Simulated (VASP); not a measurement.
Write the native input for VASP 6.6.1 that does the following.

```yaml
Task: single point
Functional: PBE
Potentials_or_basis: VASP PAW PBE potentials, release 64 (Li_sv, Nb_sv, O, Cu)
Cutoff: 520 eV
k_mesh: 1 × 1 × 1
Occupations: fermi-dirac, width 0.01 eV
Spin: collinear spin
Fixed_moment: 1 μB
Dipole_correction: no
Further_INCAR_settings: LREAL = Auto; ALGO = Normal; EDIFF = 1e-07; NBANDS = 328
```

The structure of Li16Nb16CuO48 (a cell with a defect) lies in POSCAR:

```
Li16Nb16CuO48
1.0
    5.1899002700      2.9963903200      9.3444465000
   -5.1899002700      2.9963903200      9.3444465000
    0.0000000000     -5.9927806400      9.3444465000
Li Nb O Cu
16 16 48 1
Direct
    0.2789494357      0.4368624894      0.3217668123
    0.1190542750      0.1045062113      0.1044971466
    0.3655916197      0.3537879247      0.8577440444
    0.1070323887      0.1170913489      0.6110002047
    0.3606461415      0.8574674417      0.3638659381
    0.1059625351      0.6112560597      0.1081355874
    0.3540786938      0.8562162811      0.8709511428
    0.1112511314      0.6144920155      0.6032216024
    0.8644921516      0.3616312363      0.3642700078
    0.6079030310      0.1034549946      0.1133557763
    0.8591822820      0.3535324885      0.8649737260
    0.6099794934      0.1132504878      0.6085985011
    0.8670844078      0.8615424901      0.3531275431
    0.6094281839      0.6042941739      0.1199730087
    0.8626983791      0.8559622188      0.8624278593
    0.6040854580      0.6027445844      0.6135630649
    0.4981310723      0.4998262879      0.5038587185
    0.2506864210      0.2479281791      0.2481752713
    0.5032008550      0.5004117841      1.0016270505
    0.2466025313      0.2524321231      0.7488496371
    0.5007790704      0.9815204855      0.5143896007
    0.2513349005      0.7541879158      0.2532149806
    0.5019444386      0.9987971459      0.9978599111
    0.2548859032      0.7425243679      0.7572597353
    0.9849809895      0.5074221019      0.5074452678
    0.7802810145      0.2417176791      0.2503166865
    1.0057815509      0.4996209576      0.9953880948
    0.7508133627      0.2443105663      0.7572112147
    0.9999065127      0.9974871984      0.5140715748
    0.7519227475      0.7477247863      0.2479577417
    0.9974867359      1.0005440201      1.0045934230
    0.7504165047      0.7506885716      0.7512038218
    0.1351334306      0.3342931343      0.4401084193
    0.3194117679      0.4483084644      0.1329141713
    0.4460939554      0.1310343367      0.3255025914
    0.1980764482      0.0713491575      0.3913664487
    0.3919567854      0.1941739867      0.0697909029
    0.0721588017      0.3901194395      0.1942552410
    0.1423289087      0.3193983999      0.9434775904
    0.3193203905      0.4452811924      0.6402361461
    0.4470766226      0.1397383469      0.8208357672
    0.1991764379      0.0709645330      0.8853085252
    0.3923066926      0.1936903520      0.5724589432
    0.0669102345      0.3911153083      0.6957455233
    0.1385899392      0.8290155377      0.4394754026
    0.3216277937      0.9481165181      0.1380727269
    0.4441470985      0.6423932972      0.3207868333
    0.1795624887      0.5863639473      0.3972495744
    0.3868929565      0.6935818941      0.0738412450
    0.0755503800      0.8941281520      0.1864462315
    0.1361820893      0.8242093758      0.9408016125
    0.3150525250      0.9472242103      0.6409937259
    0.4463577716      0.6440334390      0.8185341602
    0.1985912507      0.5653503214      0.8919897878
    0.3921288537      0.6931063135      0.5715924469
    0.0752249041      0.8844323612      0.6921934890
    0.6397555149      0.3250685431      0.4397460254
    0.8268429976      0.4483736826      0.1388375391
    0.9547391322      0.1440137268      0.3166360567
    0.7056427248      0.0696563227      0.3879909345
    0.8979319314      0.1952804718      0.0651440602
    0.5956788492      0.4068860114      0.1668742281
    0.6364710599      0.3214368752      0.9436097204
    0.8121821989      0.4494189661      0.6418008183
    0.9440536152      0.1434731061      0.8198141790
    0.6975892306      0.0651828588      0.8922318747
    0.8935036417      0.1956630645      0.5713962818
    0.5755566333      0.3851304308      0.6911959019
    0.6392840934      0.8123660320      0.4511483978
    0.8187103688      0.9462837259      0.1433585295
    0.9432889596      0.6444190547      0.3204625766
    0.6981503292      0.5702374666      0.3869327200
    0.8938816554      0.6960495302      0.0680048943
    0.5721904794      0.8897229780      0.1955324920
    0.6406509991      0.8174206772      0.9465735854
    0.8179006380      0.9498081824      0.6397952517
    0.9465016645      0.6416963855      0.8183912541
    0.6995793242      0.5734788279      0.8767294249
    0.8864451077      0.7019167063      0.5684659874
    0.5677880862      0.8919459529      0.6966155104
    0.5061699464      0.2600613636      0.3399457118
```

One way to write it, as run:

INCAR

```
PREC     = Accurate       # precision mode
ENCUT    = 520            # plane-wave cutoff, eV
EDIFF    = 1E-7           # SCF threshold, eV
ISMEAR   = -1             # smearing method
SIGMA    = 0.01           # smearing width, eV
LREAL    = Auto         
LASPH    = T              # aspherical terms in the spheres
NELM     = 150            # most SCF steps
ALGO     = Normal         # electronic algorithm
ISIF     = 2              # what is computed and relaxed
LWAVE    = F              # write WAVECAR
LCHARG   = T              # write CHGCAR
ISPIN    = 2              # spin polarisation
MAGMOM   = 0 0 0 0 0 0 0 0 0 0 0 0 0 0 0 0 0.05 0 0.06 0 0 0.05 0 0.07 0 0.08 0 0.05 0.08 0 0.06 0.01 0 0 0 0 0 0 0 0 0 0 0 0 0 0 0 0 0 0 0 0 -0.01 0 0 -0.01 -0.01 0 -0.01 0 0 0 0 0 0 0 -0.01 0 0 0 0 0 0 0 0 0 0 0 0 0 0 # initial moments
LORBIT   = 11             # projections on sites
NUPDOWN  = 1.0            # fixed moment
LMAXMIX  = 4              # l up to which the mixer works
GGA      = PE             # functional
LELF     = T              # ELF
LVHAR    = T            
NBANDS   = 328            # bands
NCORE    = 4
```

KPOINTS

```
regular mesh
0
Gamma
  1 1 1
```

Potentials or basis: VASP PAW PBE potentials, release 64 (Li_sv, Nb_sv, O, Cu).

Run with:

```bash
$ cat potpaw_PBE.64/Li_sv/POTCAR potpaw_PBE.64/Nb_sv/POTCAR potpaw_PBE.64/O/POTCAR potpaw_PBE.64/Cu/POTCAR > POTCAR
$ mpirun -np 4 vasp_gam > vasp.out
```

Results of the run:

```
Largest force                                         : 0.077 eV/Å
Net moment                                            : 1.00 μB per cell
Site moments                                          : Li +0.00, -0.00 (each value once); Nb +0.09, +0.01, +0.10, +0.00, +0.13, +0.08, +0.14 (each value once); O -0.00, +0.00, -0.01 (each value once); Cu +0.00 μB
Valence electrons inside the program's atomic spheres : Li 2.15, 2.06 (each value once); Nb 10.43, 10.47, 10.41, 10.45, 10.51, 10.42, 10.46, 10.44 (each value once); O 5.06, 5.09, 5.05, 5.07, 5.08, 5.10, 5.03 (each value once); Cu 10.13
```

Caveat: the k points lie up to 0.73 Å⁻¹ apart; the total moment is fixed, so each spin has its own Fermi level and the state may be an excited one.

Run time: 11 min on 4 MPI ranks on Intel(R) Xeon(R) Platinum 8259CL CPU @ 2.50GHz (Skylake/Cascade Lake) (shared host), peak memory 0.55 GiB a rank.
